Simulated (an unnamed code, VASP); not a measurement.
**One calculation of Ca2RuO3, two programs**

Contents of INCAR:

```
SYSTEM = Ca2RuO3
PREC = Accurate
ENCUT = 520
EDIFF = 1E-7
ISMEAR = 0
SIGMA = 0.1
LREAL = .False.
LASPH = .True.
NELM = 60
ALGO = Normal
ISIF = 2
LWAVE = .False.
LCHARG = .False.
GGA = PE
NBANDS = 64
```

KPOINTS

```
Automatic mesh
0
Gamma
  4 2 2
  0 0 0
```

The input POSCAR:

```
Ca2RuO3
1.0
    3.3761221081      0.0000000000      0.0000000000
    0.0000000000      5.8476150237      0.0000000000
    0.0000000000      0.0000000000      7.4777225305
Ca Ru O
4 2 6
Direct
    1.0000000000      0.3333333333      0.3122021371
    0.5000000000      0.8333333333      0.3122021371
    0.5000000000      0.1666666667      0.6877978629
    1.0000000000      0.6666666667      0.6877978629
    1.0000000000      0.0000000000      0.0000000000
    0.5000000000      0.5000000000      0.0000000000
    1.0000000000      0.3333333333      0.8728309869
    0.5000000000      0.8333333333      0.8728309869
    0.5000000000      0.1666666667      0.1271690131
    1.0000000000      0.6666666667      0.1271690131
    0.5000000000      0.5000000000      0.5000000000
    1.0000000000      0.0000000000      0.5000000000
```

Input for the unnamed code:

```yaml
crystal:
  lattice:
    - [3.3761221081, 0.0, 0.0]
    - [0.0, 5.8476150237, 0.0]
    - [0.0, 0.0, 7.4777225305]
  atoms:
    - { symbol: Ca, position: [1.0, 0.3333333333, 0.3122021371] }
    - { symbol: Ca, position: [0.5, 0.8333333333, 0.3122021371] }
    - { symbol: Ca, position: [0.5, 0.1666666667, 0.6877978629] }
    - { symbol: Ca, position: [1.0, 0.6666666667, 0.6877978629] }
    - { symbol: Ru, position: [1.0, 0.0, 0.0] }
    - { symbol: Ru, position: [0.5, 0.5, 0.0] }
    - { symbol: O, position: [1.0, 0.3333333333, 0.8728309869] }
    - { symbol: O, position: [0.5, 0.8333333333, 0.8728309869] }
    - { symbol: O, position: [0.5, 0.1666666667, 0.1271690131] }
    - { symbol: O, position: [1.0, 0.6666666667, 0.1271690131] }
    - { symbol: O, position: [0.5, 0.5, 0.5] }
    - { symbol: O, position: [1.0, 0.0, 0.5] }
basis:
  ecutwfc: 420
kpoints:
  mp_grid: { grid: [4, 2, 2] }
hamiltonian:
  xc: pbe
scf:
  occupations: { method: gaussian, width: 0.1 }
  lower_state_search: "off"
output:
  forces: true
  stress: true
  eigenvalues: true
```

Alike in both runs: task single point; functional PBE; k mesh 4 × 2 × 2; occupations gaussian, width 0.1 eV; no spin polarisation.

|  | VASP | unnamed code |
| --- | --- | --- |
| version | VASP 6.6.1 | unnamed code |
| potentials or method | VASP PAW PBE potentials, release 64 (Ca_sv, Ru_pv, O) | scalar-relativistic, plane waves, PAW |
| plane-wave cutoff (eV) | 520 | 420 |
| valence electrons in the cell | 104 | 108 |

|  | VASP | unnamed code | unnamed code less VASP |
| --- | --- | --- | --- |
| gap on the k mesh at the Fermi level (eV) | 1.52 | 1.52 | -0.002 |
| least direct gap on the mesh (eV) | 1.55 | 1.55 | -0.001 |
| pressure (GPa) | 0.6 | 0.0 | -0.54 |
| rms of the force components (eV/Å) | 0.009 | 0.003 | -0.0056 |

Atom by atom the forces differ by 0.009 eV/Å (rms over components). VASP's potentials hold 104 valence electrons a cell and the unnamed code's 108, so a difference there can come from the potentials and not from the codes.

The k mesh is coarse, so the values compare programs but aren't converged.

How long it took:

- unnamed code: 15 s of wall time on 1 thread of an Intel Xeon at 2.5 GHz (Skylake/Cascade Lake), started by `dft run input.yaml --threads 1 --pin off --max-ram 2560MiB --backend cpu --events-out ev --progress --plain --runs-dir out`.

Each run was timed once on a shared host, so it is rough. A time includes anything else that the run computed. The unnamed code was a development build. These times show the scale of the cost.
